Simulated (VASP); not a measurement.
Wanted: the native input for a VASP 6.6.1 run.

```yaml
Task: single point
Functional: LDA
Potentials_or_basis: VASP PAW LDA potentials, release 64 (Ag)
Cutoff: 500 eV
k_mesh: 17 × 17 × 17
Occupations: gaussian, width 0.02 eV
Spin: no spin polarisation
Dipole_correction: no
Further_INCAR_settings: ALGO = Normal; EDIFF = 1e-06; NBANDS = 12
```

The structure of Ag lies in POSCAR:

```
Ag
1.0
    0.0000000000      1.9994879213      1.9994879213
    1.9994879213      0.0000000000      1.9994879213
    1.9994879213      1.9994879213      0.0000000000
Ag
1
Direct
    0.0000000000      0.0000000000      0.0000000000
```

One way to write it, as run:

INCAR

```
SYSTEM = Ag
ALGO = Normal
EDIFF = 1E-6
ENCUT = 500
GGA_COMPAT = .FALSE.
ISIF = 2
ISMEAR = 0
LASPH = .TRUE.
LCHARG = .FALSE.
LREAL = .FALSE.
LWAVE = .FALSE.
NBANDS = 12
NELM = 120
PREC = Accurate
SIGMA = 0.02
```

KPOINTS

```
k-points
0
G
  17 17 17
  0 0 0
```

Potentials or basis: VASP PAW LDA potentials, release 64 (Ag).

Launch:

```sh
$ cat potpaw_LDA.64/Ag/POTCAR > POTCAR
$ mpirun -np 1 vasp_std > vasp.out
```

It gave:

```
Pressure               : 0.2 GPa
Band gap on the k mesh : zero (an odd number of electrons rules out a gap without spin polarisation)
```

It took 13 s on 1 thread of Intel Xeon 8481C, with other jobs on the host, peak memory 0.15 GiB.
